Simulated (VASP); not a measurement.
# Rb (Fd-3m) in VASP: single point with LDA

Aim: the single point of Rb with LDA.

All numbers are computed with VASP 6.6.1; they aren't measurements. Logs are shortened: lines on timing, memory, paths and dates and some standing lists are left out, and cuts for length are marked.

## (1) The cell of the first run

It takes space group Fd-3m (No. 227, cubic). The conventional cell has a = 7.789 Å, b = 7.789 Å, c = 7.789 Å, α = 90.00°, β = 90.00°, γ = 90.00°. Within 4.4 Å of Rb (site symmetry -43m) lie 4 Rb at 3.37 Å.

This isn't the form of Rb at room conditions, which is bcc.

## (2) Single point, LDA

Input file INCAR:

```
PREC = Accurate ; ENCUT = 500
EDIFF = 1E-6 ; ISMEAR = -1
SIGMA = 0.1 ; LREAL = False
LASPH = True ; NELM = 120
ALGO = Normal ; ISIF = 2
LWAVE = False ; LCHARG = False
GGA = CA ; NBANDS = 16
GGA_COMPAT = False
```

Input file KPOINTS:

```
regular mesh
0
Gamma
  8 8 8
```

Input file POSCAR:

```
Rb
1.0
    0.0000000000      3.8943287614      3.8943287614
    3.8943287614      0.0000000000      3.8943287614
    3.8943287614      3.8943287614      0.0000000000
Rb
2
Direct
   -0.1250000000     -0.1250000000     -0.1250000000
    0.1250000000      0.1250000000      0.1250000000
```

Potentials or basis: VASP PAW LDA potentials, release 64 (Rb_sv).

Command:

```bash
$ cat potpaw_LDA.64/Rb_sv/POTCAR > POTCAR
$ mpirun -np 1 vasp_std > vasp.out
```

OUTCAR:

```text
PREC = Accurate
   ENCUT = 500
   EDIFF = 1E-6
   ISMEAR = -1
   LREAL = False
   LASPH = True
   NELM = 120
   ISIF = 2
   GGA = CA

 ion  position               nearest neighbor table
   1  0.875  0.875  0.875-   2 3.37   2 3.37   2 3.37   2 3.37
   2  0.125  0.125  0.125-   1 3.37   1 3.37   1 3.37   1 3.37

  LATTYP: Found a face centered cubic cell.
 ALAT       =     7.7886575228

  Lattice vectors:

 A1 = (   0.0000000000,   3.8943287614,   3.8943287614)
 A2 = (   3.8943287614,   0.0000000000,   3.8943287614)
 A3 = (   3.8943287614,   3.8943287614,   0.0000000000)

Analysis of symmetry for initial positions (statically):
=====================================================================
 Subroutine PRICEL returns:
 Original cell was already a primitive cell.

 Routine SETGRP: Setting up the symmetry group for a
 face centered cubic supercell.

 Subroutine GETGRP returns: Found 48 space group operations
 (whereof 12 operations were pure point group operations)
 out of a pool of 48 trial point group operations.

The static configuration has the point symmetry D_3d.
 The point group associated with its full space group is O_h .

Analysis of symmetry for dynamics (positions and initial velocities):
=====================================================================
 Subroutine PRICEL returns:
 Original cell was already a primitive cell.

 Routine SETGRP: Setting up the symmetry group for a
 face centered cubic supercell.

 Subroutine GETGRP returns: Found 48 space group operations
 (whereof 12 operations were pure point group operations)
 out of a pool of 48 trial point group operations.

The dynamic configuration has the point symmetry D_3d.
 The point group associated with its full space group is O_h .

 Subroutine INISYM returns: Found 48 space group operations
 (whereof 12 operations are pure point group operations),
 and found     1 'primitive' translations

----------------------------------------------------------------------------------------

                                     Primitive cell

  volume of cell :     118.1212

  direct lattice vectors                    reciprocal lattice vectors
     0.000000000  3.894328761  3.894328761    -0.128391831  0.128391831  0.128391831
     3.894328761  0.000000000  3.894328761     0.128391831 -0.128391831  0.128391831
     3.894328761  3.894328761  0.000000000     0.128391831  0.128391831 -0.128391831

[... 81 lines left out ...]
   ENCUT  =  500.0 eV  36.75 Ry    6.06 a.u.  10.04 10.04 10.04*2*pi/ulx,y,z
   NELM   =    120;   NELMIN=  2; NELMDL= -5     # of ELM steps
   EDIFF  = 0.1E-05   stopping-criterion for ELM
   LREAL  =      F    real-space projection
   EDIFFG = 0.1E-04   stopping-criterion for IOM
   NSW    =      0    number of steps for IOM
   IBRION =     -1    ionic relax: 0-MD 1-quasi-New 2-CG
   NFREE  =      0    steps in history (QN), initial steepest desc. (CG)
   ISIF   =      2    stress and relaxation
   ISYM   =      2    0-nonsym 1-usesym 2-fastsym
   POTIM  = 0.5000    time-step for ionic-motion
   TEBEG  =    0.0;   TEEND  =   0.0 temperature during run
   PSTRESS=    0.0 pullay stress
   NELECT =      18.0000    total number of electrons
   NUPDOWN=      -1.0000    fix difference up-down
   EMIN   =  10.00;   EMAX   =-10.00  energy-range for DOS
   EFERMI =   0.00;   METHOD = LEGACY
   ISMEAR =    -1;   SIGMA  =   0.10  broadening in eV -4-tet -1-fermi 0-gaus
   EFERMI_NEDOS =   21; number of points for ismear=-14 and -15
   IALGO  =     38    algorithm
   IMIX   =      4    mixing-type and parameters
     AMIX     =   0.40;   BMIX     =  1.00
     AMIX_MAG =   1.60;   BMIX_MAG =  1.00
  volume/ion in A,a.u.               =      59.06       398.56
  Fermi-wavevector in a.u.,A,eV,Ry     =   0.874426  1.652426 10.403298  0.764621
  Thomas-Fermi vector in A             =   1.993955
   LORBIT       =      0    0 simple, 1 ext, 2 COOP (PROOUT), +10 PAW based schemes
   GGA     = CA    functional components
   LHFCALC =     F    Hartree Fock is set to
   AEXX    =    0.0000 exact exchange contribution
   IVDW    =     0    specifies the selected vdW correction
   LEPSILON=     F    determine dielectric tensor
   LRPA    =     F    only Hartree local field effects (RPA)
 non-spin polarized calculation
  energy-cutoff  :      500.00
  volume of cell :      118.12
 maximum number of plane-waves:      3028
   NGX = 21   NGY = 21   NGZ = 21

 number of electron      18.0000000 magnetization

 Free energy of the ion-electron system (eV)
  ---------------------------------------------------
  ext. energy  EPLUGINS =         0.00000000
  ---------------------------------------------------
  free energy    TOTEN  =        -1.02574595 eV

  energy without entropy =       -0.95337723  energy(sigma->0) =       -0.98956159

 E-fermi :   1.0057     XC(G=0):  -6.8671

 val. band max:        0.9977709331   @ k =  -0.3750   0.3750   0.0000
 cond. band min:       1.0164133304   @ k =   0.5000   0.5000   0.0000
 fundamental gap:      0.0186423972
 Fermi energy:         1.0057339739

 k-point     1 :       0.0000    0.0000    0.0000
  band No.  band energies     occupation
      1     -28.6142      2.00000
      2     -28.2826      2.00000
      3     -12.9928      2.00000
      4     -12.9928      2.00000
      5     -12.9928      2.00000
      6     -12.2917      2.00000
[... 433 lines left out ...]
      3     -13.1909      2.00000
      4     -13.1286      2.00000
      5     -12.8681      2.00000
      6     -12.4367      2.00000
[... 8 lines left out ...]
     15       4.4590      0.00000
     16       5.0683      0.00000

 [... further k-points ...]

------------------------ aborting loop because EDIFF is reached ----------------------------------------

  FORCE on cell =-STRESS in cart. coord.  units (eV):
  Direction    XX          YY          ZZ          XY          YZ          ZX
  --------------------------------------------------------------------------------------
  -------------------------------------------------------------------------------------
  Total        1.6934224      1.6934224      1.6934224      0.0000000     -0.0000000      0.0000000
  in kB       22.9693158     22.9693158     22.9693158      0.0000000     -0.0000000      0.0000000
  external PRESSURE =      22.9693158 kB  Pullay stress =       0.0000000 kB

 VOLUME and BASIS-vectors are now :
 -----------------------------------------------------------------------------
  energy-cutoff  :      500.00
  volume of cell :      118.12
      direct lattice vectors                 reciprocal lattice vectors
     0.000000000  3.894328761  3.894328761    -0.128391831  0.128391831  0.128391831
     3.894328761  0.000000000  3.894328761     0.128391831 -0.128391831  0.128391831
     3.894328761  3.894328761  0.000000000     0.128391831  0.128391831 -0.128391831

 POSITION                                       TOTAL-FORCE (eV/Angst)
 -----------------------------------------------------------------------------------
      6.81508      6.81508      6.81508         0.000000      0.000000      0.000000
      0.97358      0.97358      0.97358        -0.000000     -0.000000     -0.000000
 -----------------------------------------------------------------------------------
    total drift:                                0.000000      0.000000     -0.000000

  FREE ENERGIE OF THE ION-ELECTRON SYSTEM (eV)
  ---------------------------------------------------
  free  energy   TOTEN  =        -1.0257459543 eV

  energy  without entropy=       -0.9533772307  energy(sigma->0) =       -0.98956159
```

stdout:

```text
POSCAR found type information on POSCAR Rb
 POSCAR found :  1 types and       2 ions
 scaLAPACK will be used
 LDA part: xc-table for (Slater(with rela. corr.)+CA(PZ))
 , standard interpolation
 POSCAR, INCAR and KPOINTS ok, starting setup
 FFT: planning ... GRIDC
 FFT: planning ... GRID_SOFT
 FFT: planning ... GRID
 WAVECAR not read
 entering main loop
```

Wall time 48 s (1 thread of Intel Xeon 8481C, shared host); peak memory 0.21 GiB.

Results:

```yaml
Free_energy: -1.0257 eV
Pressure: 2.3 GPa
Band_gap_on_the_k_mesh: zero (bands 9 and 10 overlap by 0.23 eV)
```
